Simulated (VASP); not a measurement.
# CaSe in VASP: a series of runs

The runs below take CaSe through single point, with PBE, r2SCAN.

All numbers are computed with VASP 6.6.1; they aren't measurements. Logs are shortened: lines on timing, memory, paths and dates and some standing lists are left out, and cuts for length are marked.

## Step 1: The cell of the first run

It takes space group R-3m (No. 166, trigonal). Conventional cell: a = 4.323 Å, b = 4.323 Å, c = 10.062 Å, α = 90.00°, β = 90.00°, γ = 120.00°. Ca (site symmetry -3m) has 6 Se at 3.01 Å within 4.0 Å. Se (site symmetry -3m) has 6 Ca at 3.01 Å within 4.0 Å.

## Step 2: Single point, PBE (epitaxial 111 strain +3.0%)

INCAR

```
  PREC = Accurate
  ENCUT = 520
  EDIFF = 1E-7
  ISMEAR = -1
  SIGMA = 0.02
  LREAL = F
  LASPH = T
  NELM = 80
  ALGO = Normal
  ISIF = 2
  LWAVE = F
  LCHARG = T
  GGA = PE
  LELF = T
  LVHAR = T
  NBANDS = 15
```

KPOINTS

```
Automatic mesh
0
Gamma
  8 8 8
```

POSCAR

```
CaSe
1.0
   -0.1013215002      2.9552396619      2.9552396619
    2.9552396619     -0.1013215002      2.9552396619
    2.9552396619      2.9552396619     -0.1013215002
Ca Se
1 1
Direct
    0.0000000000      0.0000000000      0.0000000000
    0.5000000000      0.5000000000      0.5000000000
```

Potentials or basis: VASP PAW PBE potentials, release 64 (Ca_sv, Se).

On the command line:

```
> cat potpaw_PBE.64/Ca_sv/POTCAR potpaw_PBE.64/Se/POTCAR > POTCAR
> mpirun -np 1 vasp_std > vasp.out
```

OUTCAR:

```text
PREC = Accurate
   ENCUT = 520
   EDIFF = 1E-7
   ISMEAR = -1
   LREAL = F
   LASPH = T
   NELM = 80
   ISIF = 2
   GGA = PE

 ion  position               nearest neighbor table
   1  0.000  0.000  0.000-
   2  0.500  0.500  0.500-

  LATTYP: Found a trigonal (rhomboedric) cell.
 ALAT       =     4.1805680194
 COS(alpha) =     0.4654410650

  Lattice vectors:

 A1 = (  -0.1013215002,   2.9552396619,   2.9552396619)
 A2 = (   2.9552396619,  -0.1013215002,   2.9552396619)
 A3 = (   2.9552396619,   2.9552396619,  -0.1013215002)

Analysis of symmetry for initial positions (statically):
=====================================================================
 Subroutine PRICEL returns:
 Original cell was already a primitive cell.

 Routine SETGRP: Setting up the symmetry group for a
 trigonal (rhombohedral) supercell.

 Subroutine GETGRP returns: Found 12 space group operations
 (whereof 12 operations were pure point group operations)
 out of a pool of 12 trial point group operations.

The static configuration has the point symmetry D_3d.

Analysis of symmetry for dynamics (positions and initial velocities):
=====================================================================
 Subroutine PRICEL returns:
 Original cell was already a primitive cell.

 Routine SETGRP: Setting up the symmetry group for a
 trigonal (rhombohedral) supercell.

 Subroutine GETGRP returns: Found 12 space group operations
 (whereof 12 operations were pure point group operations)
 out of a pool of 12 trial point group operations.

The dynamic configuration has the point symmetry D_3d.

 Subroutine INISYM returns: Found 12 space group operations
 (whereof 12 operations are pure point group operations),
 and found     1 'primitive' translations

----------------------------------------------------------------------------------------

                                     Primitive cell

  volume of cell :      54.2724

  direct lattice vectors                    reciprocal lattice vectors
    -0.101321500  2.955239662  2.955239662    -0.160729372  0.166435682  0.166435682
     2.955239662 -0.101321500  2.955239662     0.166435682 -0.160729372  0.166435682
     2.955239662  2.955239662 -0.101321500     0.166435682  0.166435682 -0.160729372

  length of vectors
     4.180568019  4.180568019  4.180568019     0.285018603  0.285018603  0.285018603

  position of ions in fractional coordinates (direct lattice)
     0.000000000  0.000000000  0.000000000
     0.500000000  0.500000000  0.500000000

  ion indices of the primitive-cell ions
   primitive index   ion index
                 1           1
                 2           2

----------------------------------------------------------------------------------------

 KPOINTS: Automatic mesh

Automatic generation of k-mesh.
 Grid dimensions read from file:
 generate k-points for:    8    8    8

 Generating k-lattice:

  Cartesian coordinates                     Fractional coordinates (reciprocal lattice)
    -0.020091172  0.020804460  0.020804460     0.125000000  0.000000000  0.000000000
     0.020804460 -0.020091172  0.020804460     0.000000000  0.125000000  0.000000000
     0.020804460  0.020804460 -0.020091172     0.000000000  0.000000000  0.125000000

  Length of vectors
     0.035627325  0.035627325  0.035627325

  Shift w.r.t. Gamma in fractional coordinates (k-lattice)
     0.000000000  0.000000000  0.000000000

 Subroutine IBZKPT returns following result:
 ===========================================

 Found     65 irreducible k-points:

 Following reciprocal coordinates:
            Coordinates               Weight
  0.000000  0.000000  0.000000      1.000000
  0.125000  0.000000  0.000000      6.000000
  0.250000  0.000000  0.000000      6.000000
  0.375000  0.000000  0.000000      6.000000
  0.500000  0.000000  0.000000      3.000000
  0.125000  0.125000 -0.000000      6.000000
[... 16 lines left out ...]
  0.250000  0.125000  0.125000      6.000000
  0.375000  0.125000  0.125000      6.000000
 [... further k-points ...]
   k-points           NKPTS =     65   k-points in BZ     NKDIM =     65   number of bands    NBANDS=     15
   number of dos      NEDOS =    301   number of ions     NIONS =      2
   total plane-waves  NPLWV =  32768
   dimension x,y,z NGX =    32 NGY =   32 NGZ =   32
   dimension x,y,z NGXF=    64 NGYF=   64 NGZF=   64
   ions per type =               1   1
   NGX,Y,Z   is equivalent  to a cutoff of  12.73, 12.73, 12.73 a.u.
   NGXF,Y,Z  is equivalent  to a cutoff of  25.45, 25.45, 25.45 a.u.
 SYSTEM =  unknown system
   PREC   = accura    normal or accurate (medium, high low for compatibility)
   ISTART =      0    job   : 0-new  1-cont  2-samecut
   ICHARG =      2    charge: 1-file 2-atom 10-const
   ISPIN  =      1    spin polarized calculation?
   LNONCOLLINEAR =      F non collinear calculations
   LSORBIT =      F    spin-orbit coupling
   LASPH  =      T    aspherical Exc in radial PAW
   ENCUT  =  520.0 eV  38.22 Ry    6.18 a.u.   7.77  7.77  7.77*2*pi/ulx,y,z
   NELM   =     80;   NELMIN=  2; NELMDL= -5     # of ELM steps
   EDIFF  = 0.1E-06   stopping-criterion for ELM
   LREAL  =      F    real-space projection
   EDIFFG = 0.1E-05   stopping-criterion for IOM
   NSW    =      0    number of steps for IOM
   IBRION =     -1    ionic relax: 0-MD 1-quasi-New 2-CG
   NFREE  =      0    steps in history (QN), initial steepest desc. (CG)
   ISIF   =      2    stress and relaxation
   ISYM   =      2    0-nonsym 1-usesym 2-fastsym
   POTIM  = 0.5000    time-step for ionic-motion
   TEBEG  =    0.0;   TEEND  =   0.0 temperature during run
   PSTRESS=    0.0 pullay stress
   NELECT =      16.0000    total number of electrons
   NUPDOWN=      -1.0000    fix difference up-down
   EMIN   =  10.00;   EMAX   =-10.00  energy-range for DOS
   EFERMI =   0.00;   METHOD = LEGACY
   ISMEAR =    -1;   SIGMA  =   0.02  broadening in eV -4-tet -1-fermi 0-gaus
   EFERMI_NEDOS =   21; number of points for ismear=-14 and -15
   IALGO  =     38    algorithm
   IMIX   =      4    mixing-type and parameters
     AMIX     =   0.40;   BMIX     =  1.00
     AMIX_MAG =   1.60;   BMIX_MAG =  1.00
  volume/ion in A,a.u.               =      27.14       183.12
  Fermi-wavevector in a.u.,A,eV,Ry     =   1.089570  2.058988 16.152323  1.187162
  Thomas-Fermi vector in A             =   2.225776
   LORBIT       =      0    0 simple, 1 ext, 2 COOP (PROOUT), +10 PAW based schemes
   GGA     = PE    functional components
   LHFCALC =     F    Hartree Fock is set to
   AEXX    =    0.0000 exact exchange contribution
   IVDW    =     0    specifies the selected vdW correction
   LEPSILON=     F    determine dielectric tensor
   LRPA    =     F    only Hartree local field effects (RPA)
 non-spin polarized calculation
  energy-cutoff  :      520.00
  volume of cell :       54.27
 maximum number of plane-waves:      1471
   NGX = 15   NGY = 15   NGZ = 15

 number of electron      16.0000002 magnetization

 Free energy of the ion-electron system (eV)
  ---------------------------------------------------
  ext. energy  EPLUGINS =         0.00000000
  ---------------------------------------------------
  free energy    TOTEN  =        -9.46739162 eV

  energy without entropy =       -9.46739162  energy(sigma->0) =       -9.46739162

 E-fermi :   2.6606     XC(G=0):  -8.9568

 val. band max:        2.3073518711   @ k =   0.0000   0.0000   0.0000
 cond. band min:       4.2528254956   @ k =   0.5000   0.5000  -0.0000
 fundamental gap:      1.9454736246
 Fermi energy:         2.6605888397

 k-point     1 :       0.0000    0.0000    0.0000
  band No.  band energies     occupation
      1     -37.7796      2.00000
      2     -18.7727      2.00000
      3     -18.7600      2.00000
      4     -18.7600      2.00000
      5      -9.5083      2.00000
      6       2.0476      2.00000
      7       2.0476      2.00000
      8       2.3074      2.00000
      9       5.1626      0.00000
     10       5.7180      0.00000
     11       5.7180      0.00000
     12       6.1330      0.00000
     13       6.3787      0.00000
     14       6.3787      0.00000
     15      11.7825      0.00000

 k-point     2 :       0.1250    0.0000    0.0000
  band No.  band energies     occupation
      1     -37.7789      2.00000
      2     -18.7785      2.00000
      3     -18.7686      2.00000
      4     -18.7606      2.00000
      5      -9.4283      2.00000
      6       1.3447      2.00000
      7       1.8394      2.00000
      8       2.0695      2.00000
      9       5.6065      0.00000
     10       5.9267      0.00000
     11       6.1101      0.00000
     12       6.3356      0.00000
     13       6.7270      0.00000
     14       6.7643      0.00000
     15      11.8393      0.00000

 k-point     3 :       0.2500    0.0000    0.0000
  band No.  band energies     occupation
      1     -37.7771      2.00000
      2     -18.8077      2.00000
      3     -18.7738      2.00000
      4     -18.7619      2.00000
      5      -9.2260      2.00000
      6       0.1871      2.00000
      7       1.4316      2.00000
      8       1.6545      2.00000
      9       5.8243      0.00000
     10       6.4121      0.00000
     11       6.6409      0.00000
     12       7.4977      0.00000
     13       7.6199      0.00000
     14       7.7320      0.00000
     15      11.2216      0.00000
[... 343 lines left out ...]
 k-point    23 :       0.2500    0.1250    0.1250
  band No.  band energies     occupation
      1     -37.7775      2.00000
      2     -18.8016      2.00000
      3     -18.7707      2.00000
      4     -18.7603      2.00000
      5      -9.2989      2.00000
      6       0.7109      2.00000
      7       1.5236      2.00000
      8       1.7118      2.00000
      9       5.9496      0.00000
     10       6.0486      0.00000
     11       6.1628      0.00000
     12       6.5809      0.00000
     13       7.5810      0.00000
     14       7.6945      0.00000
     15      11.7832      0.00000

 k-point    24 :       0.3750    0.1250    0.1250
  band No.  band energies     occupation
      1     -37.7758      2.00000
      2     -18.8248      2.00000
      3     -18.7807      2.00000
      4     -18.7616      2.00000
      5      -9.1020      2.00000
      6      -0.1847      2.00000
      7       1.1906      2.00000
      8       1.3593      2.00000
      9       6.1733      0.00000
     10       6.4872      0.00000
     11       6.9498      0.00000
     12       7.2095      0.00000
     13       8.3131      0.00000
     14       8.6570      0.00000
     15      11.1529      0.00000

 [... further k-points ...]

------------------------ aborting loop because EDIFF is reached ----------------------------------------

  FORCE on cell =-STRESS in cart. coord.  units (eV):
  Direction    XX          YY          ZZ          XY          YZ          ZX
  --------------------------------------------------------------------------------------
  -------------------------------------------------------------------------------------
  Total       -0.3603133     -0.3603133     -0.3603133      0.2820140      0.2820140      0.2820140
  in kB      -10.6368126    -10.6368126    -10.6368126      8.3253374      8.3253374      8.3253374
  external PRESSURE =     -10.6368126 kB  Pullay stress =       0.0000000 kB

 VOLUME and BASIS-vectors are now :
 -----------------------------------------------------------------------------
  energy-cutoff  :      520.00
  volume of cell :       54.27
      direct lattice vectors                 reciprocal lattice vectors
    -0.101321500  2.955239662  2.955239662    -0.160729372  0.166435682  0.166435682
     2.955239662 -0.101321500  2.955239662     0.166435682 -0.160729372  0.166435682
     2.955239662  2.955239662 -0.101321500     0.166435682  0.166435682 -0.160729372

 POSITION                                       TOTAL-FORCE (eV/Angst)
 -----------------------------------------------------------------------------------
      0.00000      0.00000      0.00000         0.000000      0.000000      0.000000
      2.90458      2.90458      2.90458        -0.000000     -0.000000     -0.000000
 -----------------------------------------------------------------------------------
    total drift:                                0.000000     -0.000000     -0.000000

  FREE ENERGIE OF THE ION-ELECTRON SYSTEM (eV)
  ---------------------------------------------------
  free  energy   TOTEN  =        -9.4673916169 eV

  energy  without entropy=       -9.4673916169  energy(sigma->0) =       -9.46739162
```

It took 54 s on 1 thread of Oxide Virtual Turin-like, shared host; peak memory 0.17 GiB.

What came out:

* Free energy: -9.4674 eV
* Pressure: -1.1 GPa
* Band gap on the k mesh: 1.95 eV (least direct gap 2.86 eV)

Stress tensor (GPa, compression positive):
```
-1.06  0.83  0.83
 0.83 -1.06  0.83
 0.83  0.83 -1.06
```

Caveat: the cell differs from its parent crystal (epitaxial 111 strain +3.0%). A k mesh can miss the band edges.

## Step 3: Single point, r2SCAN (epitaxial xy strain -1.5%)

POSCAR

```
CaSe
1.0
    0.0000000000      2.9230220822      2.9826959254
    2.9230220822      0.0000000000      2.9826959254
    2.9230220822      2.9230220822      0.0000000000
Ca Se
1 1
Direct
    0.0000000000      0.0000000000      0.0000000000
    0.5000000000      0.5000000000      0.5000000000
```

INCAR.step1

```
ALGO     = Normal         # electronic algorithm
EDIFF    = 1E-4           # SCF threshold, eV
ENCUT    = 520            # plane-wave cutoff, eV
GGA      = PE             # functional
ISMEAR   = 0              # smearing method
LASPH    = True           # aspherical terms in the spheres
LCHARG   = False          # write CHGCAR
LREAL    = False          # projectors in reciprocal space
LWAVE    = True           # write WAVECAR
NBANDS   = 15             # bands
NELM     = 80             # most SCF steps
PREC     = Accurate       # precision mode
SIGMA    = 0.01           # smearing width, eV
```

INCAR.step2

```
ALGO     = Normal         # electronic algorithm
EDIFF    = 1E-6           # SCF threshold, eV
ENCUT    = 520            # plane-wave cutoff, eV
ISIF     = 2              # what is computed and relaxed
ISMEAR   = 0              # smearing method
ISTART   = 1            
LASPH    = True           # aspherical terms in the spheres
LCHARG   = True           # write CHGCAR
LELF     = True           # ELF
LMIXTAU  = True         
LREAL    = False          # projectors in reciprocal space
LVHAR    = True         
LWAVE    = False          # write WAVECAR
METAGGA  = R2SCAN         # meta-GGA
NBANDS   = 15             # bands
NELM     = 80             # most SCF steps
PREC     = Accurate       # precision mode
SIGMA    = 0.01           # smearing width, eV
```

KPOINTS

```
k-points
0
Gamma
  8 8 8
```

Potentials or basis: VASP PAW PBE potentials, release 64 (Ca_sv, Se).

On the command line:

```
> cat potpaw_PBE.64/Ca_sv/POTCAR potpaw_PBE.64/Se/POTCAR > POTCAR
> cp INCAR.step1 INCAR
> mpirun -np 1 vasp_std > vasp.out
> cp INCAR.step2 INCAR
> mpirun -np 1 vasp_std > vasp.out
```

Run time: 3.3 min. Hardware: 1 thread of Oxide Virtual Turin-like, shared host; peak memory 0.18 GiB.

The run converged. Its results:

| Property | Result |
| --- | --- |
| Free energy | -25.9667 eV |
| Pressure | 1.7 GPa |
| Band gap on the k mesh | 2.45 eV (least direct gap 3.38 eV) |

Stress tensor (GPa, compression positive):
```
2.44 0.00 0.00
0.00 2.44 0.00
0.00 0.00 0.25
```

Levels at points of the mesh, in eV from the valence-band top:
```
           k point  band 6  band 7  band 8  band 9  band 10  band 11
(0.00, 0.00, 0.00)   -0.01    0.00    0.00    4.13     4.18     4.26
(0.50, 0.00, 0.00)   -3.34   -1.23   -1.22    5.14     6.13     6.13
(0.50, 0.50, 0.00)   -2.63   -0.92   -0.92    2.46     5.61     5.91
(0.50, 0.00, 0.50)   -2.57   -1.01   -0.97    2.45     5.63     5.89
```

Caveat: the cell differs from its parent crystal (epitaxial xy strain -1.5%); the PAW data sets were made with another functional, which shifts forces and pressure a little. A k mesh can miss the band edges.

## Step 4: Single point, r2SCAN (epitaxial xy strain -1.0%)

POSCAR

```
CaSe
1.0
    0.0000000000      2.9378597577      2.9776696370
    2.9378597577      0.0000000000      2.9776696370
    2.9378597577      2.9378597577      0.0000000000
Ca Se
1 1
Direct
    0.0000000000      0.0000000000      0.0000000000
    0.5000000000      0.5000000000      0.5000000000
```

INCAR.step1

```
SYSTEM = CaSe
  PREC = Accurate
  ENCUT = 520
  ISMEAR = 0
  SIGMA = 0.01
  LREAL = .FALSE.
  LASPH = .TRUE.
  NELM = 60
  NBANDS = 15
  GGA = PE
  ALGO = Normal
  EDIFF = 1E-4
  LWAVE = .TRUE.
  LCHARG = .FALSE.
```

INCAR.step2

```
SYSTEM = CaSe
  PREC = Accurate
  ENCUT = 520
  EDIFF = 1E-6
  ISMEAR = 0
  SIGMA = 0.01
  LREAL = .FALSE.
  LASPH = .TRUE.
  NELM = 60
  ALGO = Normal
  ISIF = 2
  LWAVE = .FALSE.
  LCHARG = .FALSE.
  METAGGA = R2SCAN
  LMIXTAU = .TRUE.
  NBANDS = 15
  ISTART = 1
```

KPOINTS

```
regular mesh
0
G
  8 8 8
  0 0 0
```

On the command line:

```
> cat potpaw_PBE.64/Ca_sv/POTCAR potpaw_PBE.64/Se/POTCAR > POTCAR
> cp INCAR.step1 INCAR
> mpirun -np 1 vasp_std > vasp.out
> cp INCAR.step2 INCAR
> mpirun -np 1 vasp_std > vasp.out
```

It took 2.8 min on 1 thread of Oxide Virtual Turin-like, shared host; peak memory 0.18 GiB.

It converged, with:

- Free energy: -25.9732 eV
- Pressure: 1.2 GPa
- Band gap on the k mesh: 2.47 eV (least direct gap 3.40 eV)

Stress tensor (GPa, compression positive):
```
1.66 0.00 0.00
0.00 1.66 0.00
0.00 0.00 0.25
```

Levels at points of the mesh, in eV from the valence-band top:
```
           k point  band 6  band 7  band 8  band 9  band 10  band 11
(0.00, 0.00, 0.00)   -0.01    0.00    0.00    4.16     4.16     4.25
(0.50, 0.00, 0.00)   -3.31   -1.21   -1.20    5.13     6.11     6.12
(0.50, 0.50, 0.00)   -2.59   -0.92   -0.92    2.48     5.61     5.86
(0.50, 0.00, 0.50)   -2.55   -0.99   -0.96    2.47     5.62     5.84
```

Caveat: the cell differs from its parent crystal (epitaxial xy strain -1.0%); the PAW data sets were made with another functional, which shifts forces and pressure a little. A k mesh can miss the band edges.

## Step 5: Summary

| level | cell | smearing | gap on the mesh (eV) | pressure (GPa) |
| --- | --- | --- | --- | --- |
| PBE | a = 4.181 Å, angles 62.3°, 2 atoms | fermi-dirac 0.02 eV | 1.95 | -1.1 |
| r2SCAN | a = 4.176, b = 4.176, c = 4.134 Å, angles 60.3, 60.3, 59.3°, 2 atoms | gaussian 0.01 eV | 2.45 | 1.7 |
| r2SCAN | a = 4.183, b = 4.183, c = 4.155 Å, angles 60.2, 60.2, 59.6°, 2 atoms | gaussian 0.01 eV | 2.47 | 1.2 |

Alike in all rows: task single point; potentials or basis VASP PAW PBE potentials, release 64 (Ca_sv, Se); no spin polarisation; k mesh 8 × 8 × 8; cutoff (eV) 520.

Caveats: the PAW data sets were made with another functional, which shifts forces and pressure a little (at least some runs).

Absolute energies hang on the potentials; compare differences alone.
